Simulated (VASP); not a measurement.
# WS2 in VASP: further runs

Runs on WS2. Level: PBEsol. Tasks: single point, relaxation of the atoms.

Program: VASP 6.6.1. These are calculated values, not measurements. Logs are shortened: lines on timing, memory, paths and dates and some standing lists are left out, and cuts for length are marked.

## (1) The cell of the first run

The cell holds a sheet with vacuum, 3 atoms: a = 3.153 Å, b = 3.153 Å, c = 30.068 Å, α = 90.00°, β = 90.00°, γ = 120.00°.

## (2) Single point, PBEsol

The input, INCAR:

```
SYSTEM = WS2
ALGO     = Normal         ! electronic algorithm
DIPOL    = 0.5 0.5 0.333
EDIFF    = 1E-6           ! SCF threshold, eV
ENCUT    = 520            ! plane-wave cutoff, eV
GGA      = PS             ! functional
IDIPOL   = 3            
ISIF     = 2              ! what is computed and relaxed
ISMEAR   = 0              ! smearing method
LASPH    = .TRUE.         ! aspherical terms in the spheres
LCHARG   = .TRUE.         ! write CHGCAR
LDIPOL   = .TRUE.       
LELF     = .TRUE.         ! ELF
LREAL    = .FALSE.        ! projectors in reciprocal space
LVACPOTAV= .TRUE.       
LVHAR    = .TRUE.       
LWAVE    = .FALSE.        ! write WAVECAR
NBANDS   = 20             ! bands
NELM     = 100            ! most SCF steps
PREC     = Accurate       ! precision mode
SIGMA    = 0.01           ! smearing width, eV
```

The input, KPOINTS:

```
k-points
0
G
  12 12 1
  0 0 0
```

The input, POSCAR:

```
WS2
1.0
    3.1530000000      0.0000000000      0.0000000000
   -1.5765000000      2.7305780981      0.0000000000
    0.0000000000      0.0000000000     30.0680000000
W S
1 2
Direct
    0.3333333333      0.6666666667      0.3325794865
    0.6666666667      0.3333333333      0.3846004503
    0.6666666667      0.3333333333      0.2805585227
```

Potentials or basis: VASP PAW PBE potentials, release 64 (W_sv, S).

Launch:

```sh
cat potpaw_PBE.64/W_sv/POTCAR potpaw_PBE.64/S/POTCAR > POTCAR
mpirun -np 1 vasp_std > vasp.out
```

OUTCAR:

```text
SYSTEM = WS2
   EDIFF = 1E-6
   ENCUT = 520
   GGA = PS
   ISIF = 2
   ISMEAR = 0
   LASPH = .TRUE.
   LREAL = .FALSE.
   NELM = 100
   PREC = Accurate

 ion  position               nearest neighbor table
   1  0.333  0.667  0.333-   2 2.40   3 2.40   2 2.40   3 2.40   2 2.40   3 2.40
   2  0.667  0.333  0.385-   1 2.40   1 2.40   1 2.40
   3  0.667  0.333  0.281-   1 2.40   1 2.40   1 2.40

  LATTYP: Found a hexagonal cell.
 ALAT       =     3.1530000000
 C/A-ratio  =     9.5363146210

  Lattice vectors:

 A1 = (   3.1530000000,   0.0000000000,   0.0000000000)
 A2 = (  -1.5765000000,   2.7305780981,   0.0000000000)
 A3 = (   0.0000000000,   0.0000000000,  30.0680000000)

Analysis of symmetry for initial positions (statically):
=====================================================================
 Subroutine PRICEL returns:
 Original cell was already a primitive cell.

 Routine SETGRP: Setting up the symmetry group for a
 hexagonal supercell.

 Subroutine GETGRP returns: Found 12 space group operations
 (whereof  6 operations were pure point group operations)
 out of a pool of 24 trial point group operations.

The static configuration has the point symmetry C_3v.
 The point group associated with its full space group is D_3h.

Analysis of symmetry for dynamics (positions and initial velocities):
=====================================================================
 Subroutine PRICEL returns:
 Original cell was already a primitive cell.

 Routine SETGRP: Setting up the symmetry group for a
 hexagonal supercell.

 Subroutine GETGRP returns: Found 12 space group operations
 (whereof  6 operations were pure point group operations)
 out of a pool of 24 trial point group operations.

The dynamic configuration has the point symmetry C_3v.
 The point group associated with its full space group is D_3h.

 Subroutine INISYM returns: Found 12 space group operations
 (whereof  6 operations are pure point group operations),
 and found     1 'primitive' translations

----------------------------------------------------------------------------------------

                                     Primitive cell

  volume of cell :     258.8708

  direct lattice vectors                    reciprocal lattice vectors
     3.153000000  0.000000000  0.000000000     0.317158262  0.183111408  0.000000000
    -1.576500000  2.730578098  0.000000000     0.000000000  0.366222816  0.000000000
     0.000000000  0.000000000 30.068000000     0.000000000  0.000000000  0.033257949

  length of vectors
     3.153000000  3.153000000 30.068000000     0.366222816  0.366222816  0.033257949

  position of ions in fractional coordinates (direct lattice)
     0.333333333  0.666666667  0.332579487
     0.666666667  0.333333333  0.384600450
     0.666666667  0.333333333  0.280558523

  ion indices of the primitive-cell ions
   primitive index   ion index
                 1           1
                 2           2
                 3           3

----------------------------------------------------------------------------------------

 KPOINTS: k-points

Automatic generation of k-mesh.
 Grid dimensions read from file:
 generate k-points for:   12   12    1

 Generating k-lattice:

  Cartesian coordinates                     Fractional coordinates (reciprocal lattice)
     0.026429855  0.015259284  0.000000000     0.083333333  0.000000000  0.000000000
     0.000000000  0.030518568  0.000000000     0.000000000  0.083333333  0.000000000
     0.000000000  0.000000000  0.033257949     0.000000000  0.000000000  1.000000000

  Length of vectors
     0.030518568  0.030518568  0.033257949

  Shift w.r.t. Gamma in fractional coordinates (k-lattice)
     0.000000000  0.000000000  0.000000000

 Subroutine IBZKPT returns following result:
 ===========================================

 Found     19 irreducible k-points:

 Following reciprocal coordinates:
            Coordinates               Weight
  0.000000  0.000000  0.000000      1.000000
  0.083333  0.000000  0.000000      6.000000
  0.166667 -0.000000  0.000000      6.000000
  0.250000  0.000000  0.000000      6.000000
  0.333333 -0.000000  0.000000      6.000000
  0.416667  0.000000  0.000000      6.000000
[... 11 lines left out ...]
  0.333333  0.250000  0.000000     12.000000
  0.333333  0.333333  0.000000      2.000000
   k-points           NKPTS =     19   k-points in BZ     NKDIM =     19   number of bands    NBANDS=     20
   number of dos      NEDOS =    301   number of ions     NIONS =      3
   total plane-waves  NPLWV = 129024
   dimension x,y,z NGX =    24 NGY =   24 NGZ =  224
   dimension x,y,z NGXF=    48 NGYF=   48 NGZF=  448
   ions per type =               1   2
   NGX,Y,Z   is equivalent  to a cutoff of  12.65, 12.65, 12.38 a.u.
   NGXF,Y,Z  is equivalent  to a cutoff of  25.31, 25.31, 24.77 a.u.
 SYSTEM =  WS2
   PREC   = accura    normal or accurate (medium, high low for compatibility)
   ISTART =      0    job   : 0-new  1-cont  2-samecut
   ICHARG =      2    charge: 1-file 2-atom 10-const
   ISPIN  =      1    spin polarized calculation?
   LNONCOLLINEAR =      F non collinear calculations
   LSORBIT =      F    spin-orbit coupling
   LASPH  =      T    aspherical Exc in radial PAW
   ENCUT  =  520.0 eV  38.22 Ry    6.18 a.u.   5.86  5.86 55.91*2*pi/ulx,y,z
   NELM   =    100;   NELMIN=  2; NELMDL= -5     # of ELM steps
   EDIFF  = 0.1E-05   stopping-criterion for ELM
   LREAL  =      F    real-space projection
   EDIFFG = 0.1E-04   stopping-criterion for IOM
   NSW    =      0    number of steps for IOM
   IBRION =     -1    ionic relax: 0-MD 1-quasi-New 2-CG
   NFREE  =      0    steps in history (QN), initial steepest desc. (CG)
   ISIF   =      2    stress and relaxation
   ISYM   =      2    0-nonsym 1-usesym 2-fastsym
   POTIM  = 0.5000    time-step for ionic-motion
   TEBEG  =    0.0;   TEEND  =   0.0 temperature during run
   PSTRESS=    0.0 pullay stress
   NELECT =      26.0000    total number of electrons
   NUPDOWN=      -1.0000    fix difference up-down
   EMIN   =  10.00;   EMAX   =-10.00  energy-range for DOS
   EFERMI =   0.00;   METHOD = LEGACY
   ISMEAR =     0;   SIGMA  =   0.01  broadening in eV -4-tet -1-fermi 0-gaus
   EFERMI_NEDOS =   21; number of points for ismear=-14 and -15
   IALGO  =     38    algorithm
   IMIX   =      4    mixing-type and parameters
     AMIX     =   0.40;   BMIX     =  1.00
     AMIX_MAG =   1.60;   BMIX_MAG =  1.00
  volume/ion in A,a.u.               =      86.29       582.32
  Fermi-wavevector in a.u.,A,eV,Ry     =   0.760977  1.438038  7.878945  0.579086
  Thomas-Fermi vector in A             =   1.860115
   LORBIT       =      0    0 simple, 1 ext, 2 COOP (PROOUT), +10 PAW based schemes
   GGA     = PS    functional components
   LHFCALC =     F    Hartree Fock is set to
   AEXX    =    0.0000 exact exchange contribution
   IVDW    =     0    specifies the selected vdW correction
   LEPSILON=     F    determine dielectric tensor
   LRPA    =     F    only Hartree local field effects (RPA)
 non-spin polarized calculation
 Gauss-broadening in eV      SIGMA  =   0.01
  energy-cutoff  :      520.00
  volume of cell :      258.87
 maximum number of plane-waves:      7010
 NGX is ok and might be reduce to    24
   NGX = 11   NGY = 11   NGZ =111

 dipolmoment           0.000000      0.000000      0.000000 electrons x Angstroem

 number of electron      25.9999998 magnetization

 dipolmoment           0.000000      0.000000     -0.000000 electrons x Angstroem

 Free energy of the ion-electron system (eV)
  ---------------------------------------------------
  ext. energy  EPLUGINS =         0.00000000
  ---------------------------------------------------
  free energy    TOTEN  =       -25.24774638 eV

  energy without entropy =      -25.24774638  energy(sigma->0) =      -25.24774638

 E-fermi :  -2.9788     XC(G=0):  -2.6111

 val. band max:       -3.1557877662   @ k =   0.3333   0.3333   0.0000
 cond. band min:      -1.2487210348   @ k =   0.3333   0.3333   0.0000
 fundamental gap:      1.9070667314
 Fermi energy:        -2.9787780850

 k-point     1 :       0.0000    0.0000    0.0000
  band No.  band energies     occupation
      1     -77.0679      2.00000
      2     -41.3405      2.00000
      3     -41.1546      2.00000
      4     -41.1546      2.00000
      5     -18.0239      2.00000
      6     -16.3271      2.00000
[... 12 lines left out ...]
     19       2.2661      0.00000
     20       2.4922      0.00000

 k-point     2 :       0.0833    0.0000    0.0000
  band No.  band energies     occupation
      1     -77.0666      2.00000
      2     -41.3359      2.00000
      3     -41.1802      2.00000
      4     -41.1605      2.00000
      5     -17.9038      2.00000
      6     -16.2832      2.00000
[... 12 lines left out ...]
     19       2.4065      0.00000
     20       2.7329      0.00000

 k-point     3 :       0.1667   -0.0000    0.0000
  band No.  band energies     occupation
      1     -77.0630      2.00000
      2     -41.3233      2.00000
      3     -41.2494      2.00000
      4     -41.1766      2.00000
      5     -17.5613      2.00000
      6     -16.1585      2.00000
[... 12 lines left out ...]
     19       2.8154      0.00000
     20       3.1841      0.00000

 k-point     4 :       0.2500    0.0000    0.0000
  band No.  band energies     occupation
      1     -77.0582      2.00000
      2     -41.3427      2.00000
      3     -41.3060      2.00000
      4     -41.1985      2.00000
      5     -17.0514      2.00000
      6     -15.9748      2.00000
[... 12 lines left out ...]
     19       3.4495      0.00000
     20       3.8640      0.00000

 k-point     5 :       0.3333   -0.0000    0.0000
  band No.  band energies     occupation
      1     -77.0534      2.00000
      2     -41.4345      2.00000
      3     -41.2886      2.00000
      4     -41.2203      2.00000
      5     -16.4719      2.00000
      6     -15.7722      2.00000
[... 12 lines left out ...]
     19       4.1149      0.00000
     20       4.2718      0.00000

 k-point     6 :       0.4167    0.0000    0.0000
  band No.  band energies     occupation
      1     -77.0498      2.00000
      2     -41.5008      2.00000
      3     -41.2759      2.00000
      4     -41.2362      2.00000
      5     -15.9791      2.00000
      6     -15.6086      2.00000
[... 12 lines left out ...]
     19       4.3802      0.00000
     20       4.5652      0.00000

 k-point     7 :       0.5000    0.0000    0.0000
  band No.  band energies     occupation
      1     -77.0485      2.00000
      2     -41.5249      2.00000
      3     -41.2712      2.00000
      4     -41.2420      2.00000
      5     -15.7774      2.00000
      6     -15.5448      2.00000
[... 12 lines left out ...]
     19       4.4883      0.00000
     20       4.8037      0.00000
[... 162 lines left out ...]
 k-point    15 :       0.3333    0.1667    0.0000
  band No.  band energies     occupation
      1     -77.0485      2.00000
      2     -41.4787      2.00000
      3     -41.2901      2.00000
      4     -41.2712      2.00000
      5     -15.8027      2.00000
      6     -15.5234      2.00000
[... 12 lines left out ...]
     19       5.1622      0.00000
     20       5.3723      0.00000

 k-point    16 :       0.4167    0.1667    0.0000
  band No.  band energies     occupation
      1     -77.0474      2.00000
      2     -41.4947      2.00000
      3     -41.3002      2.00000
      4     -41.2672      2.00000
      5     -15.6249      2.00000
      6     -15.4615      2.00000
[... 12 lines left out ...]
     19       5.5439      0.00000
     20       6.1225      0.00000

 k-point    17 :       0.2500    0.2500    0.0000
  band No.  band energies     occupation
      1     -77.0485      2.00000
      2     -41.4568      2.00000
      3     -41.3126      2.00000
      4     -41.2712      2.00000
      5     -15.8110      2.00000
      6     -15.5162      2.00000
[... 12 lines left out ...]
     19       4.9490      0.00000
     20       5.3965      0.00000

 k-point    18 :       0.3333    0.2500    0.0000
  band No.  band energies     occupation
      1     -77.0468      2.00000
      2     -41.4612      2.00000
      3     -41.3499      2.00000
      4     -41.2649      2.00000
      5     -15.5367      2.00000
      6     -15.4102      2.00000
[... 12 lines left out ...]
     19       4.6647      0.00000
     20       6.0279      0.00000

 k-point    19 :       0.3333    0.3333    0.0000
  band No.  band energies     occupation
      1     -77.0461      2.00000
      2     -41.4319      2.00000
      3     -41.3948      2.00000
      4     -41.2625      2.00000
      5     -15.4369      2.00000
      6     -15.3648      2.00000
[... 12 lines left out ...]
     19       4.0178      0.00000
     20       6.2173      0.00000

------------------------ aborting loop because EDIFF is reached ----------------------------------------

  FORCE on cell =-STRESS in cart. coord.  units (eV):
  Direction    XX          YY          ZZ          XY          YZ          ZX
  --------------------------------------------------------------------------------------
  -------------------------------------------------------------------------------------
  Total       -0.1902002     -0.1902002      0.0427489      0.0000000      0.0000000      0.0000000
  in kB       -1.1771682     -1.1771682      0.2645773      0.0000000      0.0000000      0.0000000
  external PRESSURE =      -0.6965864 kB  Pullay stress =       0.0000000 kB

 VOLUME and BASIS-vectors are now :
 -----------------------------------------------------------------------------
  energy-cutoff  :      520.00
  volume of cell :      258.87
      direct lattice vectors                 reciprocal lattice vectors
     3.153000000  0.000000000  0.000000000     0.317158262  0.183111408  0.000000000
    -1.576500000  2.730578098  0.000000000     0.000000000  0.366222816  0.000000000
     0.000000000  0.000000000 30.068000000     0.000000000  0.000000000  0.033257949

 POSITION                                       TOTAL-FORCE (eV/Angst)
 -----------------------------------------------------------------------------------
     -0.00000      1.82039     10.00000         0.000000      0.000000     -0.000000
      1.57650      0.91019     11.56417        -0.000000      0.000000      0.022541
      1.57650      0.91019      8.43583        -0.000000      0.000000     -0.022541
 -----------------------------------------------------------------------------------
    total drift:                               -0.000000      0.000000     -0.000000

  FREE ENERGIE OF THE ION-ELECTRON SYSTEM (eV)
  ---------------------------------------------------
  free  energy   TOTEN  =       -25.2477463761 eV

  energy  without entropy=      -25.2477463761  energy(sigma->0) =      -25.24774638

 vacuum level on the upper side and lower side of the slab         2.561         2.561
```

It took 3.3 min on 1 thread of Intel Xeon Platinum 8259CL at 2.50GHz (Skylake/Cascade Lake), shared host; peak memory 0.38 GiB.

Results:

```
Free energy            : -25.2477 eV
Largest force          : 0.023 eV/Å
Band gap on the k mesh : 1.91 eV, direct
```

Forces in eV/Å, atoms in the order of the input:
```
W    0.000  0.000  0.000
S    0.000  0.000  0.023
S    0.000  0.000 -0.023
```

Levels at points of the mesh, in eV from the valence-band top:
```tsv
k point	band 11	band 12	band 13	band 14	band 15	band 16
(0.00, 0.00, 0.00)	-1.59	-1.59	-0.10	2.97	2.97	3.16
(0.50, 0.00, 0.00)	-2.17	-1.21	-0.96	2.98	3.41	4.09
```

Caveat: the PAW data sets were made with another functional, which shifts forces and pressure a little; spin-orbit coupling is left out, which moves the levels of the heavy elements.

## (3) Relaxation of the atoms, PBEsol

This run uses another cell than the first one, of 57.40 Å³/atom, 0.665 times its volume.

The input, INCAR:

```
PREC = Accurate
ENCUT = 520
EDIFF = 1E-7
ISMEAR = 0
SIGMA = 0.01
LREAL = False
LASPH = True
NELM = 100
ALGO = Normal
ISIF = 2
LWAVE = False
LCHARG = False
LDIPOL = True
IDIPOL = 3
DIPOL = 0.5 0.5 0.500
GGA = PS
IBRION = 2
NSW = 80
EDIFFG = -0.003
```

The input, KPOINTS:

```
Automatic mesh
0
Gamma
  12 12 1
```

The input, POSCAR:

```
WS2
1.0
    3.1530000000      0.0000000000      0.0000000000
   -1.5765000000      2.7305780981      0.0000000000
    0.0000000000      0.0000000000     20.0000000000
W S
1 2
Direct
    0.3333333333      0.6666666667      0.5000000000
    0.6666666667      0.3333333333      0.5783500000
    0.6666666667      0.3333333333      0.4216500000
```

Potentials or basis: VASP PAW PBE potentials, release 64 (W_sv, S).

Launch:

```sh
cat potpaw_PBE.64/W_sv/POTCAR potpaw_PBE.64/S/POTCAR > POTCAR
mpirun -np 1 vasp_std > vasp.out
```

Wall time 1.9 min (1 thread of Intel Xeon Platinum 8259CL at 2.50GHz (Skylake/Cascade Lake), shared host); peak memory 0.31 GiB.

Results (log left out):

```
Free energy               : -25.2484 eV
Energy gained by relaxing : 0.0 meV/atom
Ionic steps               : 2
Band gap on the k mesh    : 1.91 eV, direct
```

Final structure:
```
W S
1.0
     3.15300    0.00000    0.00000
    -1.57650    2.73058    0.00000
     0.00000    0.00000   20.00000
W S
1 2
Direct
  0.33333 0.66667 0.50000
  0.66667 0.33333 0.57826
  0.66667 0.33333 0.42174
```

Levels at points of the mesh, in eV from the valence-band top:
```
           k point  band 10  band 11  band 12  band 13  band 14  band 15  band 16  band 17
(0.00, 0.00, 0.00)    -2.17    -1.58    -1.58    -0.11     2.97     2.97     3.15     3.15
(0.50, 0.00, 0.00)    -3.44    -2.17    -1.20    -0.96     2.98     3.41     4.08     4.85
```

Caveat: the PAW data sets were made with another functional, which shifts forces and pressure a little; spin-orbit coupling is left out, which moves the levels of the heavy elements.

## (4) Single point, PBEsol, non-collinear spin, zero start, spin-orbit coupling

This run uses another cell than the first one, of 87.16 Å³/atom, 1.010 times its volume.

The input, INCAR:

```
SYSTEM = WS2
PREC = Accurate ; ENCUT = 520
EDIFF = 1E-7 ; ISMEAR = 0
SIGMA = 0.01 ; LREAL = .False.
LASPH = .True. ; NELM = 150
ALGO = Normal ; ISIF = 2
LWAVE = .False. ; LCHARG = .False.
MAGMOM = 0 0 0 0 0 0 0 0 0 ; LORBIT = 11
LSORBIT = .True. ; GGA_COMPAT = .False.
LORBMOM = .True. ; LMAXMIX = 4
LDIPOL = .True. ; IDIPOL = 3
DIPOL = 0.5 0.5 0.333 ; GGA = PS
NBANDS = 39
```

The input, KPOINTS:

```
regular mesh
0
Gamma
  12 12 1
  0 0 0
```

The input, POSCAR:

```
WS2
1.0
    3.1687650000      0.0000000000      0.0000000000
   -1.5843825000      2.7442309886      0.0000000000
    0.0000000000      0.0000000000     30.0680000000
W S
1 2
Direct
    0.3333333333      0.6666666667      0.3325794865
    0.6666666667      0.3333333333      0.3844104611
    0.6666666667      0.3333333333      0.2807485118
```

Launch:

```sh
cat potpaw_PBE.64/W_sv/POTCAR potpaw_PBE.64/S/POTCAR > POTCAR
mpirun -np 1 vasp_ncl > vasp.out
```

It took 25 min on 1 thread of Intel Xeon Platinum 8259CL at 2.50GHz (Skylake/Cascade Lake), shared host; peak memory 1.2 GiB.

It converged, with:

- Free energy: -26.0020 eV
- Largest force: 0.045 eV/Å
- Net moment: 0.00 μB per cell
- Valence electrons inside the program's atomic spheres: W 12.08; S 3.70

Forces in eV/Å, atoms in the order of the input:
```
W    0.000  0.000  0.000
S    0.000  0.000  0.045
S    0.000  0.000 -0.045
```

Moments on the atoms (μB; x, y, z):
```
W   0.00 0.00 0.00
S   0.00 0.00 0.00
S   0.00 0.00 0.00
```

Caveat: the PAW data sets were made with another functional, which shifts forces and pressure a little.

## (5) The runs side by side

```tsv
task	spin	cell	gap on the mesh (eV)	largest force (eV/Å)
single point	off	a = 3.153, b = 3.153, c = 30.068 Å, angles 90.0, 90.0, 120.0°, 3 atoms	1.91	0.02
relaxation of the atoms	off	atoms relaxed from a = 3.153, b = 3.153, c = 20.000 Å, angles 90.0, 90.0, 120.0°, 3 atoms	1.91	-
single point	non-collinear, zero start, SOC	a = 3.169, b = 3.169, c = 30.068 Å, angles 90.0, 90.0, 120.0°, 3 atoms	-	0.05
```

Alike in all rows: level PBEsol; potentials or basis VASP PAW PBE potentials, release 64 (W_sv, S); k mesh 12 × 12 × 1; cutoff (eV) 520; smearing gaussian 0.01 eV.

Caveats: the PAW data sets were made with another functional, which shifts forces and pressure a little; spin-orbit coupling is left out, which moves the levels of the heavy elements (some runs).

Total energies depend on the potentials used, so only differences within one code and one set of settings carry meaning.
